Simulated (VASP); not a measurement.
# Mo (C2/m) in VASP: further runs, part 3 of 3

VASP 6.6.1. The steps go on from the part before.

### 5 Single point, PBE (the part above a cut slid along it)

INCAR reads:

```
  PREC = Accurate
  ENCUT = 520
  EDIFF = 1E-6
  ISMEAR = 0
  SIGMA = 0.15
  LREAL = False
  LASPH = True
  NELM = 80
  ALGO = Fast
  ISIF = 2
  LWAVE = False
  LCHARG = False
  GGA = PE
  NBANDS = 36
```

KPOINTS reads:

```
regular mesh
0
Gamma
  17 17 5
```

POSCAR reads:

```
Mo
1.0
   -1.5802339368      1.5802339368     -1.5802339368
   -1.5802339368     -1.5802339368      1.5802339368
    0.0000000000      8.9300599570      6.8230813746
Mo
4
Direct
   -0.2340620478      0.2340620478      0.7021861434
    0.4665625646      0.5334374354      0.1003123062
   -0.1003123062      0.1003123062      0.3009369186
    0.3328128230      0.6671871770      0.5015615310
```

Potentials or basis: VASP PAW PBE potentials, release 64 (Mo_sv).

Run with:

```sh
cat potpaw_PBE.64/Mo_sv/POTCAR > POTCAR
mpirun -np 1 vasp_std > vasp.out
```

OUTCAR:

```text
PREC = Accurate
   ENCUT = 520
   EDIFF = 1E-6
   ISMEAR = 0
   LREAL = False
   LASPH = True
   NELM = 80
   ISIF = 2
   GGA = PE

 ion  position               nearest neighbor table
   1  0.766  0.234  0.702-   4 2.74   4 2.74   4 3.16   4 3.16
   2  0.467  0.533  0.100-   3 2.74   3 2.74   3 3.16   3 3.16
   3  0.900  0.100  0.301-   2 2.74   4 2.74   2 2.74   4 2.74   4 3.16   2 3.16   4 3.16   2 3.16

   4  0.333  0.667  0.502-   3 2.74   1 2.74   3 2.74   1 2.74   3 3.16   3 3.16   1 3.16   1 3.16

  LATTYP: Found a base centered monoclinic cell.
 ALAT       =     4.4695765303
 B/A-ratio  =     0.7071067812
 C/A-ratio  =     2.5144094648
 COS(beta)  =    -0.1325692327

  Lattice vectors:

 A1 = (  -1.5802339368,  -1.5802339368,   1.5802339368)
 A2 = (   1.5802339368,  -1.5802339368,   1.5802339368)
 A3 = (   0.0000000000,   8.9300599570,   6.8230813746)

Analysis of symmetry for initial positions (statically):
=====================================================================
 Subroutine PRICEL returns:
 Original cell was already a primitive cell.

 Routine SETGRP: Setting up the symmetry group for a
 base centered monoclinic supercell.

 Subroutine GETGRP returns: Found  4 space group operations
 (whereof  2 operations were pure point group operations)
 out of a pool of  4 trial point group operations.

The static configuration has the point symmetry C_1h.
 The point group associated with its full space group is C_2h.

Analysis of symmetry for dynamics (positions and initial velocities):
=====================================================================
 Subroutine PRICEL returns:
 Original cell was already a primitive cell.

 Routine SETGRP: Setting up the symmetry group for a
 base centered monoclinic supercell.

 Subroutine GETGRP returns: Found  4 space group operations
 (whereof  2 operations were pure point group operations)
 out of a pool of  4 trial point group operations.

The dynamic configuration has the point symmetry C_1h.
 The point group associated with its full space group is C_2h.

 Subroutine INISYM returns: Found  4 space group operations
 (whereof  2 operations are pure point group operations),
 and found     1 'primitive' translations

----------------------------------------------------------------------------------------

                                     Primitive cell

  volume of cell :      78.6756

  direct lattice vectors                    reciprocal lattice vectors
    -1.580233937  1.580233937 -1.580233937    -0.316408848  0.137044623 -0.179364225
    -1.580233937 -1.580233937  1.580233937    -0.316408848 -0.137044623  0.179364225
     0.000000000  8.930059957  6.823081375     0.000000000  0.063479403  0.063479403

  length of vectors
     2.737045466  2.737045466 11.238345531     0.388673788  0.388673788  0.089773432

  position of ions in fractional coordinates (direct lattice)
     0.765937952  0.234062048  0.702186143
     0.466562565  0.533437435  0.100312306
     0.899687694  0.100312306  0.300936919
     0.332812823  0.667187177  0.501561531

  ion indices of the primitive-cell ions
   primitive index   ion index
                 1           1
                 2           2
                 3           3
                 4           4

----------------------------------------------------------------------------------------

 KPOINTS: regular mesh

Automatic generation of k-mesh.
 Grid dimensions read from file:
 generate k-points for:   17   17    5

 Generating k-lattice:

  Cartesian coordinates                     Fractional coordinates (reciprocal lattice)
    -0.018612285  0.008061448 -0.010550837     0.058823529  0.000000000 -0.000000000
    -0.018612285 -0.008061448  0.010550837     0.000000000  0.058823529  0.000000000
     0.000000000  0.012695881  0.012695881     0.000000000  0.000000000  0.200000000

  Length of vectors
     0.022863164  0.022863164  0.017954686

  Shift w.r.t. Gamma in fractional coordinates (k-lattice)
     0.000000000  0.000000000  0.000000000

 Subroutine IBZKPT returns following result:
 ===========================================

 Found    387 irreducible k-points:

 Following reciprocal coordinates:
            Coordinates               Weight
  0.000000  0.000000  0.000000      1.000000
  0.058824  0.000000  0.000000      4.000000
  0.117647  0.000000 -0.000000      4.000000
  0.176471  0.000000  0.000000      4.000000
  0.235294  0.000000 -0.000000      4.000000
  0.294118  0.000000  0.000000      4.000000
[... 16 lines left out ...]
 -0.176471  0.058824  0.000000      4.000000
 -0.117647  0.058824  0.000000      4.000000
 [... further k-points ...]
   k-points           NKPTS =    387   k-points in BZ     NKDIM =    387   number of bands    NBANDS=     36
   number of dos      NEDOS =    301   number of ions     NIONS =      4
   total plane-waves  NPLWV =  33600
   dimension x,y,z NGX =    20 NGY =   20 NGZ =   84
   dimension x,y,z NGXF=    40 NGYF=   40 NGZF=  168
   ions per type =               4
   NGX,Y,Z   is equivalent  to a cutoff of  12.15, 12.15, 12.43 a.u.
   NGXF,Y,Z  is equivalent  to a cutoff of  24.30, 24.30, 24.85 a.u.
 SYSTEM =  unknown system
   PREC   = accura    normal or accurate (medium, high low for compatibility)
   ISTART =      0    job   : 0-new  1-cont  2-samecut
   ICHARG =      2    charge: 1-file 2-atom 10-const
   ISPIN  =      1    spin polarized calculation?
   LNONCOLLINEAR =      F non collinear calculations
   LSORBIT =      F    spin-orbit coupling
   LASPH  =      T    aspherical Exc in radial PAW
   ENCUT  =  520.0 eV  38.22 Ry    6.18 a.u.   5.09  5.09 20.90*2*pi/ulx,y,z
   NELM   =     80;   NELMIN=  2; NELMDL= -5     # of ELM steps
   EDIFF  = 0.1E-05   stopping-criterion for ELM
   LREAL  =      F    real-space projection
   EDIFFG = 0.1E-04   stopping-criterion for IOM
   NSW    =      0    number of steps for IOM
   IBRION =     -1    ionic relax: 0-MD 1-quasi-New 2-CG
   NFREE  =      0    steps in history (QN), initial steepest desc. (CG)
   ISIF   =      2    stress and relaxation
   ISYM   =      2    0-nonsym 1-usesym 2-fastsym
   POTIM  = 0.5000    time-step for ionic-motion
   TEBEG  =    0.0;   TEEND  =   0.0 temperature during run
   PSTRESS=    0.0 pullay stress
   NELECT =      56.0000    total number of electrons
   NUPDOWN=      -1.0000    fix difference up-down
   EMIN   =  10.00;   EMAX   =-10.00  energy-range for DOS
   EFERMI =   0.00;   METHOD = LEGACY
   ISMEAR =     0;   SIGMA  =   0.15  broadening in eV -4-tet -1-fermi 0-gaus
   EFERMI_NEDOS =   21; number of points for ismear=-14 and -15
   IALGO  =     68    algorithm
   IMIX   =      4    mixing-type and parameters
     AMIX     =   0.40;   BMIX     =  1.00
     AMIX_MAG =   1.60;   BMIX_MAG =  1.00
  volume/ion in A,a.u.               =      19.67       132.73
  Fermi-wavevector in a.u.,A,eV,Ry     =   1.461698  2.762208 29.069661  2.136560
  Thomas-Fermi vector in A             =   2.577998
   LORBIT       =      0    0 simple, 1 ext, 2 COOP (PROOUT), +10 PAW based schemes
   GGA     = PE    functional components
   LHFCALC =     F    Hartree Fock is set to
   AEXX    =    0.0000 exact exchange contribution
   IVDW    =     0    specifies the selected vdW correction
   LEPSILON=     F    determine dielectric tensor
   LRPA    =     F    only Hartree local field effects (RPA)
 non-spin polarized calculation
 RMM-DIIS sequential band-by-band and
 Gauss-broadening in eV      SIGMA  =   0.15
  energy-cutoff  :      520.00
  volume of cell :       78.68
 maximum number of plane-waves:      2148
   NGX = 11   NGY = 11   NGZ = 41

 number of electron      56.0000004 magnetization

 Free energy of the ion-electron system (eV)
  ---------------------------------------------------
  ext. energy  EPLUGINS =         0.00000000
  ---------------------------------------------------
  free energy    TOTEN  =       -41.46069394 eV

  energy without entropy =      -41.41809302  energy(sigma->0) =      -41.43939348

 E-fermi :   9.2248     XC(G=0): -11.7588

 val. band max:        9.2246820214   @ k =  -0.2353   0.0000   0.4000
 cond. band min:       9.2255161656   @ k =   0.1176  -0.1765   0.4000
 fundamental gap:      0.0008341442
 Fermi energy:         9.2247915275

 k-point     1 :       0.0000    0.0000    0.0000
  band No.  band energies     occupation
      1     -52.1144      2.00000
      2     -51.9999      2.00000
      3     -51.8421      2.00000
      4     -51.8290      2.00000
      5     -26.6263      2.00000
      6     -26.2596      2.00000
[... 28 lines left out ...]
     35      10.8355      0.00000
     36      11.0465      0.00000
[... 866 lines left out ...]
      6     -26.2485      2.00000
[... 28 lines left out ...]
     35      10.5499      0.00000
     36      11.1083      0.00000

 [... further k-points ...]
[... 5 lines left out ...]
  --------------------------------------------------------------------------------------
  -------------------------------------------------------------------------------------
  Total       -4.2080060     -4.0408546     -3.8718869      0.0000000     -0.0101180      0.0000000
  in kB      -85.6933250    -82.2893958    -78.8484770      0.0000000     -0.2060468      0.0000000
  external PRESSURE =     -82.2770659 kB  Pullay stress =       0.0000000 kB

 VOLUME and BASIS-vectors are now :
 -----------------------------------------------------------------------------
  energy-cutoff  :      520.00
  volume of cell :       78.68
      direct lattice vectors                 reciprocal lattice vectors
    -1.580233937  1.580233937 -1.580233937    -0.316408848  0.137044623 -0.179364225
    -1.580233937 -1.580233937  1.580233937    -0.316408848 -0.137044623  0.179364225
     0.000000000  8.930059957  6.823081375     0.000000000  0.063479403  0.063479403

 POSITION                                       TOTAL-FORCE (eV/Angst)
 -----------------------------------------------------------------------------------
     -1.58023      7.11105      3.95058         0.000000     -0.129891     -0.145261
     -1.58023      0.79012      0.79012         0.000000      0.129891      0.145261
     -1.58023      3.95058      0.79012         0.000000     -0.388134     -0.382413
     -1.58023      3.95058      3.95058         0.000000      0.388134      0.382413
 -----------------------------------------------------------------------------------
    total drift:                               -0.000000      0.000024      0.000031

  FREE ENERGIE OF THE ION-ELECTRON SYSTEM (eV)
  ---------------------------------------------------
  free  energy   TOTEN  =       -41.4606939438 eV

  energy  without entropy=      -41.4180930230  energy(sigma->0) =      -41.43939348
```

OSZICAR:

```text
N       E                     dE             d eps       ncg     rms          rms(c)
DAV:   1     0.691322721187E+03    0.69132E+03   -0.35754E+04 28504   0.160E+03
DAV:   2    -0.211493051012E+02   -0.71247E+03   -0.69861E+03 30772   0.509E+02
DAV:   3    -0.441367339089E+02   -0.22987E+02   -0.22221E+02 36920   0.854E+01
DAV:   4    -0.445473708685E+02   -0.41064E+00   -0.40607E+00 33068   0.983E+00
DAV:   5    -0.445565101493E+02   -0.91393E-02   -0.91112E-02 33904   0.130E+00    0.252E+01
RMM:   6    -0.425685706786E+02    0.19879E+01   -0.80622E+00 31523   0.143E+01    0.918E+00
RMM:   7    -0.435644554689E+02   -0.99588E+00   -0.55636E+00 33632   0.946E+00    0.854E+00
RMM:   8    -0.414642515247E+02    0.21002E+01   -0.19953E+00 31828   0.594E+00    0.206E+00
RMM:   9    -0.414599555898E+02    0.42959E-02   -0.35658E-01 38091   0.194E+00    0.149E+00
RMM:  10    -0.414686934490E+02   -0.87379E-02   -0.52410E-02 35056   0.115E+00    0.621E-01
RMM:  11    -0.414599952534E+02    0.86982E-02   -0.36985E-02 36583   0.711E-01    0.129E-01
RMM:  12    -0.414606171877E+02   -0.62193E-03   -0.90838E-03 40619   0.286E-01    0.883E-02
RMM:  13    -0.414607163446E+02   -0.99157E-04   -0.16899E-03 39860   0.113E-01    0.690E-02
RMM:  14    -0.414606769912E+02    0.39353E-04   -0.48381E-04 33593   0.968E-02    0.264E-02
RMM:  15    -0.414606877281E+02   -0.10737E-04   -0.20366E-04 36821   0.407E-02    0.619E-03
RMM:  16    -0.414606909616E+02   -0.32335E-05   -0.50665E-05 32650   0.161E-02    0.211E-03
RMM:  17    -0.414606931464E+02   -0.21848E-05   -0.22882E-05 27052   0.685E-03    0.998E-04
RMM:  18    -0.414606939438E+02   -0.79740E-06   -0.63692E-06 21937   0.335E-03
   1 F= -.41460694E+02 E0= -.41439393E+02  d E =-.426009E-01
```

It took 21 min on 1 thread of Intel Xeon Platinum 8488C (Sapphire Rapids), shared host; peak memory 0.76 GiB.

What came out:

| Quantity | Value |
| --- | --- |
| Free energy | -41.4607 eV |
| Pressure | -8.2 GPa |
| Largest force | 0.545 eV/Å |
| Band gap on the k mesh | zero (bands 28 and 29 overlap by 2.13 eV) |

Forces in eV/Å, atoms in the order of the input:
```
Mo   0.000 -0.130 -0.145
Mo   0.000  0.130  0.145
Mo   0.000 -0.388 -0.382
Mo   0.000  0.388  0.382
```

Stress tensor (GPa, compression positive):
```
-8.57  0.00  0.00
 0.00 -8.23 -0.02
 0.00 -0.02 -7.88
```

Caveat: the cell differs from its parent crystal (the part above a cut slid along it); the cell stands under tension.

### 6 Overview

```csv
cell,further INCAR settings,gap on the mesh (eV),pressure (GPa),largest force (eV/Å)
"a = 2.737, b = 2.737, c = 9.062 Å, angles 97.7, 82.3, 109.5°, 4 atoms",ALGO = Fast; EDIFF = 1e-07; NBANDS = 36,none,6.0,1.80
"a = 2.737, b = 2.737, c = 10.050 Å, angles 97.0, 83.0, 109.5°, 4 atoms",ALGO = Fast; EDIFF = 1e-07; NBANDS = 36,none,-9.2,0.77
"a = 2.737, b = 2.737, c = 9.967 Å, angles 93.5, 86.5, 109.5°, 4 atoms",ALGO = Fast; EDIFF = 1e-07; NBANDS = 36,none,-9.5,0.94
"a = 2.737, b = 2.737, c = 11.238 Å, angles 96.2, 83.8, 109.5°, 4 atoms",ALGO = Fast; EDIFF = 1e-06; NBANDS = 36,none,-8.2,0.54
```

Alike in all rows: task single point; level PBE; potentials or basis VASP PAW PBE potentials, release 64 (Mo_sv); no spin polarisation; k mesh 17 × 17 × 5; cutoff (eV) 520; smearing gaussian 0.15 eV.

Caveats: the cell stands under tension (at least some runs); the stress differs along the axes, from 1 to 16 GPa (at least some runs); forces of over 1 eV/Å act on the atoms, so gaps and moduli don't describe the material at rest (at least some runs).

Absolute energies hang on the potentials; compare differences alone.
